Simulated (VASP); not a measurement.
Runs of VASP 6.6.1 on Al3Cu2. The structure is that of space group P-3m1 (No. 164), or close to it. The cells are those of the table. 

```tsv
cell	further INCAR settings	gap on the mesh (eV)	pressure (GPa)	largest force (eV/Å)
a = 4.426, b = 4.426, c = 5.381 Å, angles 90.0, 90.0, 120.0°, 5 atoms	ALGO = Fast; EDIFF = 1e-07; NBANDS = 24	none	(b)	0.09
a = 4.263, b = 4.263, c = 4.982 Å, angles 90.0, 90.0, 120.0°, 5 atoms	ALGO = Fast; EDIFF = 1e-06; NBANDS = 24	none	-8.1	0.11
a = 4.263, b = 4.263, c = 5.381 Å, angles 90.0, 90.0, 120.0°, 5 atoms	ALGO = Fast; EDIFF = 1e-06; NBANDS = 24	none	-11.9	0.09
a = 4.099, b = 4.099, c = 5.381 Å, angles 90.0, 90.0, 120.0°, 5 atoms	ALGO = Fast; EDIFF = 1e-07; NBANDS = 24	none	(a)	0.16
a = 4.426, b = 4.426, c = 4.982 Å, angles 90.0, 90.0, 120.0°, 5 atoms	ALGO = Fast; EDIFF = 1e-06; NBANDS = 24	none	-10.8	0.22
```

Alike in all rows: task single point; level PBEsol; potentials or basis VASP PAW PBE potentials, release 64 (Al, Cu); no spin polarisation; k mesh 12 × 12 × 10; cutoff (eV) 520; smearing gaussian 0.15 eV.

**Question.** Estimate the missing entries.

**Answer.** (a) -6.1; (b) -14.6.

Caveats: the PAW data sets were made with another functional, which shifts forces and pressure a little; the cell stands under tension (at least some runs); the stress differs along the axes, from -10 to -4 GPa (at least some runs); the stress differs along the axes, from -12 to -3 GPa (at least some runs); the stress differs along the axes, from -13 to -5 GPa (at least some runs).

A gap of «none» marks levels without a gap at the run's occupations.

Time and hardware: 5 timed runs behind this (PBEsol single point; inputs of 5 atoms) needed 8.9 to 18 min of wall time each (median 11 min), on one MPI rank of AMD EPYC 9755. Launch command: `mpirun -np 1 vasp_std > vasp.out`. The hosts were shared, so the times are rough.
